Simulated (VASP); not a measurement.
# Co (Pm-3m) in VASP: further runs, part 2 of 2

VASP 6.6.1.

**3. Single point, PBE (volume scaled by 0.88)**

Input file INCAR:

```
SYSTEM = Co
ALGO = Normal ; EDIFF = 1E-6
ENCUT = 520 ; GGA = PE
ISIF = 2 ; ISMEAR = -1
LASPH = .True. ; LCHARG = .False.
LREAL = .False. ; LWAVE = .False.
NBANDS = 10 ; NELM = 80
PREC = Accurate ; SIGMA = 0.1
```

Input file KPOINTS:

```
k-points
0
Gamma
  15 15 15
  0 0 0
```

Input file POSCAR:

```
Co
1.0
    2.1895555616      0.0000000000      0.0000000000
    0.0000000000      2.1895555616      0.0000000000
    0.0000000000      0.0000000000      2.1895555616
Co
1
Direct
    0.0000000000      0.0000000000      0.0000000000
```

Potentials or basis: VASP PAW PBE potentials, release 64 (Co).

Command:

```console
$ cat potpaw_PBE.64/Co/POTCAR > POTCAR
$ mpirun -np 1 vasp_std > vasp.out
```

OUTCAR:

```text
SYSTEM = Co
   EDIFF = 1E-6
   ENCUT = 520
   GGA = PE
   ISIF = 2
   ISMEAR = -1
   LASPH = .True.
   LREAL = .False.
   NELM = 80
   PREC = Accurate

 ion  position               nearest neighbor table
   1  0.000  0.000  0.000-

  LATTYP: Found a simple cubic cell.
 ALAT       =     2.1895555616

  Lattice vectors:

 A1 = (   2.1895555616,   0.0000000000,   0.0000000000)
 A2 = (   0.0000000000,   2.1895555616,   0.0000000000)
 A3 = (   0.0000000000,   0.0000000000,   2.1895555616)

[... 480 lines left out ...]
      2       7.4361      2.00000
      3       8.5255      2.00000
      4      10.2862      1.99213
      5      10.5737      1.86913
      6      11.0002      0.33438
      7      20.6339      0.00000
      8      28.6654      0.00000
      9      37.8726      0.00000
     10      39.1413      0.00000

 [... further k-points ...]
[... 5 lines left out ...]
  --------------------------------------------------------------------------------------
  -------------------------------------------------------------------------------------
  Total        1.9454540      1.9454540      1.9454540      0.0000000      0.0000000      0.0000000
  in kB      296.9365356    296.9365356    296.9365356      0.0000000      0.0000000      0.0000000
  external PRESSURE =     296.9365356 kB  Pullay stress =       0.0000000 kB

 VOLUME and BASIS-vectors are now :
 -----------------------------------------------------------------------------
  energy-cutoff  :      520.00
  volume of cell :       10.50
      direct lattice vectors                 reciprocal lattice vectors
     2.189555562  0.000000000  0.000000000     0.456713690  0.000000000  0.000000000
     0.000000000  2.189555562  0.000000000     0.000000000  0.456713690  0.000000000
     0.000000000  0.000000000  2.189555562     0.000000000  0.000000000  0.456713690

 POSITION                                       TOTAL-FORCE (eV/Angst)
 -----------------------------------------------------------------------------------
      0.00000      0.00000      0.00000         0.000000      0.000000      0.000000
 -----------------------------------------------------------------------------------
    total drift:                                0.000000     -0.000000      0.000000

  FREE ENERGIE OF THE ION-ELECTRON SYSTEM (eV)
  ---------------------------------------------------
  free  energy   TOTEN  =        -5.9389314287 eV

  energy  without entropy=       -5.8588647057  energy(sigma->0) =       -5.89889807
```

OSZICAR:

```text
N       E                     dE             d eps       ncg     rms          rms(c)
DAV:   1     0.235336331325E+02    0.23534E+02   -0.40498E+03  2416   0.106E+03
DAV:   2    -0.600152405240E+01   -0.29535E+02   -0.28357E+02  2440   0.153E+02
DAV:   3    -0.671669062074E+01   -0.71517E+00   -0.71198E+00  2730   0.298E+01
DAV:   4    -0.672568072266E+01   -0.89901E-02   -0.89871E-02  2878   0.293E+00
DAV:   5    -0.672591127540E+01   -0.23055E-03   -0.23054E-03  2964   0.424E-01    0.951E+00
DAV:   6    -0.607245311817E+01    0.65346E+00   -0.81823E+00  2632   0.428E+01    0.302E+00
DAV:   7    -0.595439270046E+01    0.11806E+00   -0.86522E-01  2642   0.139E+01    0.177E+00
DAV:   8    -0.593980960917E+01    0.14583E-01   -0.17257E-02  3522   0.120E+00    0.410E-01
DAV:   9    -0.593894007652E+01    0.86953E-03   -0.98341E-04  3454   0.226E-01    0.713E-02
DAV:  10    -0.593893636160E+01    0.37149E-05   -0.93069E-06  2698   0.385E-02    0.182E-02
DAV:  11    -0.593893135241E+01    0.50092E-05   -0.66287E-07  1578   0.714E-03    0.210E-03
DAV:  12    -0.593893142874E+01   -0.76322E-07   -0.38685E-08  1298   0.186E-03
   1 F= -.59389314E+01 E0= -.58988981E+01  d E =-.800667E-01
```

stdout:

```text
POSCAR found type information on POSCAR Co
 POSCAR found :  1 types and       1 ions
 scaLAPACK will be used
 LDA part: xc-table for (Slater+PW92), standard interpolation
 POSCAR, INCAR and KPOINTS ok, starting setup
 FFT: planning ... GRIDC
 FFT: planning ... GRID_SOFT
 FFT: planning ... GRID
 WAVECAR not read
 entering main loop
```

Wall time 8.7 s (1 thread of Intel Xeon 8259CL, shared host); peak memory 0.12 GiB.

Results:

```
Free energy : -5.9389 eV
Pressure    : 29.7 GPa
```

Levels at points of the mesh, in eV from the Fermi level:
```csv
k point,band 2,band 3,band 4,band 5,band 6,band 7,band 8,band 9
"(0.00, 0.00, 0.00)",-4.27,-4.27,0.58,0.58,0.58,21.88,21.88,21.88
```

Caveat: the cell differs from its parent crystal (volume scaled by 0.88); the run has no spin polarisation.

**4. Single point, PBE (volume scaled by 0.92)**

Input file INCAR:

```
SYSTEM = Co
PREC = Accurate ; ENCUT = 520
EDIFF = 1E-6 ; ISMEAR = -1
SIGMA = 0.1 ; LREAL = .FALSE.
LASPH = .TRUE. ; NELM = 80
ALGO = Normal ; ISIF = 2
LWAVE = .FALSE. ; LCHARG = .FALSE.
GGA = PE ; NBANDS = 10
```

Input file KPOINTS:

```
regular mesh
0
G
  15 15 15
  0 0 0
```

Input file POSCAR:

```
Co
1.0
    2.2222403140      0.0000000000      0.0000000000
    0.0000000000      2.2222403140      0.0000000000
    0.0000000000      0.0000000000      2.2222403140
Co
1
Direct
    0.0000000000      0.0000000000      0.0000000000
```

Command:

```console
$ cat potpaw_PBE.64/Co/POTCAR > POTCAR
$ mpirun -np 1 vasp_std > vasp.out
```

It took 17 s on 1 thread of Intel Xeon 8259CL, shared host; peak memory 0.13 GiB.

Results (log left out):

```yaml
Free_energy: -6.0079 eV
Pressure: 17.2 GPa
```

Levels at points of the mesh, in eV from the Fermi level:
```tsv
k point	band 3	band 4	band 5	band 6	band 7	band 8
(0.00, 0.00, 0.00)	-4.02	0.54	0.54	0.54	21.31	21.31
```

Caveat: the cell differs from its parent crystal (volume scaled by 0.92); the run has no spin polarisation. Spin polarisation is off, so any magnetic state and its effect on volume and gap are missing.

**5. Single point, PBE (volume scaled by 0.96)**

Input file INCAR:

```
  PREC = Accurate
  ENCUT = 520
  EDIFF = 1E-7
  ISMEAR = -1
  SIGMA = 0.1
  LREAL = False
  LASPH = True
  NELM = 80
  ALGO = Normal
  ISIF = 2
  LWAVE = False
  LCHARG = True
  GGA = PE
  LELF = True
  LVHAR = True
  NBANDS = 10
```

Input file KPOINTS:

```
regular mesh
0
Gamma
  15 15 15
```

Input file POSCAR:

```
Co
1.0
    2.2539908939      0.0000000000      0.0000000000
    0.0000000000      2.2539908939      0.0000000000
    0.0000000000      0.0000000000      2.2539908939
Co
1
Direct
    0.0000000000      0.0000000000      0.0000000000
```

Command:

```console
$ cat potpaw_PBE.64/Co/POTCAR > POTCAR
$ mpirun -np 1 vasp_std > vasp.out
```

It took 19 s on 1 thread of Intel Xeon 8259CL, shared host; peak memory 0.13 GiB.

The run converged. Its results:

- Free energy: -6.0436 eV
- Pressure: 7.2 GPa

Levels at points of the mesh, in eV from the Fermi level:
```csv
k point,band 2,band 3,band 4,band 5,band 6,band 7,band 8,band 9
"(0.00, 0.00, 0.00)",-3.78,-3.78,0.51,0.51,0.51,20.77,20.77,20.77
```

Caveat: the cell differs from its parent crystal (volume scaled by 0.96); the run has no spin polarisation. Spin polarisation is off, so any magnetic state and its effect on volume and gap are missing.

**6. Single point, PBE**

This run uses another cell than the first one, of 11.93 Å³/atom, 0.931 times its volume.

Input file INCAR:

```
SYSTEM = Co
PREC = Accurate ; ENCUT = 520
EDIFF = 1E-6 ; ISMEAR = -1
SIGMA = 0.1 ; LREAL = .FALSE.
LASPH = .TRUE. ; NELM = 100
ALGO = Normal ; ISIF = 2
LWAVE = .FALSE. ; LCHARG = .FALSE.
GGA = PE ; NBANDS = 10
```

Input file KPOINTS:

```
Automatic mesh
0
G
  15 15 15
  0 0 0
```

Input file POSCAR:

```
Co
1.0
    2.2848713188      0.0000000000      0.0000000000
    0.0000000000      2.2848713188      0.0000000000
    0.0000000000      0.0000000000      2.2848713188
Co
1
Direct
    0.0000000000      0.0000000000      0.0000000000
```

Potentials or basis: VASP PAW PBE potentials, release 64 (Co).

Command:

```console
$ cat potpaw_PBE.64/Co/POTCAR > POTCAR
$ mpirun -np 1 vasp_std > vasp.out
```

OUTCAR:

```text
SYSTEM = Co
   PREC = Accurate
   ENCUT = 520
   EDIFF = 1E-6
   ISMEAR = -1
   LREAL = .FALSE.
   LASPH = .TRUE.
   NELM = 100
   ISIF = 2
   GGA = PE

 ion  position               nearest neighbor table
   1  0.000  0.000  0.000-

  LATTYP: Found a simple cubic cell.
 ALAT       =     2.2848713188

  Lattice vectors:

 A1 = (   2.2848713188,   0.0000000000,   0.0000000000)
 A2 = (   0.0000000000,   2.2848713188,   0.0000000000)
 A3 = (   0.0000000000,   0.0000000000,   2.2848713188)

[... 481 lines left out ...]
      2       6.0876      2.00000
      3       6.9858      2.00000
      4       8.4810      1.97856
      5       8.7043      1.81639
      6       9.0664      0.41882
      7      17.7868      0.00000
      8      25.3420      0.00000
      9      34.0162      0.00000
     10      35.0261      0.00000

 [... further k-points ...]
[... 5 lines left out ...]
  --------------------------------------------------------------------------------------
  -------------------------------------------------------------------------------------
  Total       -0.0523105     -0.0523105     -0.0523105      0.0000000      0.0000000     -0.0000000
  in kB       -7.0260996     -7.0260996     -7.0260996      0.0000000      0.0000000     -0.0000000
  external PRESSURE =      -7.0260996 kB  Pullay stress =       0.0000000 kB

 VOLUME and BASIS-vectors are now :
 -----------------------------------------------------------------------------
  energy-cutoff  :      520.00
  volume of cell :       11.93
      direct lattice vectors                 reciprocal lattice vectors
     2.284871319  0.000000000  0.000000000     0.437661409  0.000000000  0.000000000
     0.000000000  2.284871319  0.000000000     0.000000000  0.437661409  0.000000000
     0.000000000  0.000000000  2.284871319     0.000000000  0.000000000  0.437661409

 POSITION                                       TOTAL-FORCE (eV/Angst)
 -----------------------------------------------------------------------------------
      0.00000      0.00000      0.00000         0.000000      0.000000      0.000000
 -----------------------------------------------------------------------------------
    total drift:                               -0.000000      0.000000      0.000000

  FREE ENERGIE OF THE ION-ELECTRON SYSTEM (eV)
  ---------------------------------------------------
  free  energy   TOTEN  =        -6.0528029007 eV

  energy  without entropy=       -5.9573055972  energy(sigma->0) =       -6.00505425
```

stdout:

```text
POSCAR found type information on POSCAR Co
 POSCAR found :  1 types and       1 ions
 scaLAPACK will be used
 LDA part: xc-table for (Slater+PW92), standard interpolation
 POSCAR, INCAR and KPOINTS ok, starting setup
 FFT: planning ... GRIDC
 FFT: planning ... GRID_SOFT
 FFT: planning ... GRID
 WAVECAR not read
 entering main loop
```

It took 18 s on 1 thread of Intel Xeon 8259CL, shared host; peak memory 0.13 GiB.

What came out:

```yaml
Free_energy: -6.0528 eV
Pressure: -0.7 GPa
```

Caveat: the run has no spin polarisation.

**7. The runs side by side**

| spin | cell | k mesh | gap on the mesh (eV) | pressure (GPa) |
| --- | --- | --- | --- | --- |
| collinear, ferromagnetic start | a = 2.340 Å, 1 atom | 7 × 7 × 7 | none | -0.6 |
| off | a = 2.190 Å, 1 atom | 15 × 15 × 15 | none | 29.7 |
| off | a = 2.222 Å, 1 atom | 15 × 15 × 15 | none | 17.2 |
| off | a = 2.254 Å, 1 atom | 15 × 15 × 15 | none | 7.2 |
| off | a = 2.285 Å, 1 atom | 15 × 15 × 15 | none | -0.7 |

Alike in all rows: task single point; level PBE; potentials or basis VASP PAW PBE potentials, release 64 (Co); cutoff (eV) 520; smearing fermi-dirac 0.1 eV.

Caveats: some runs use coarse meshes.

Absolute energies hang on the potentials; compare differences alone.
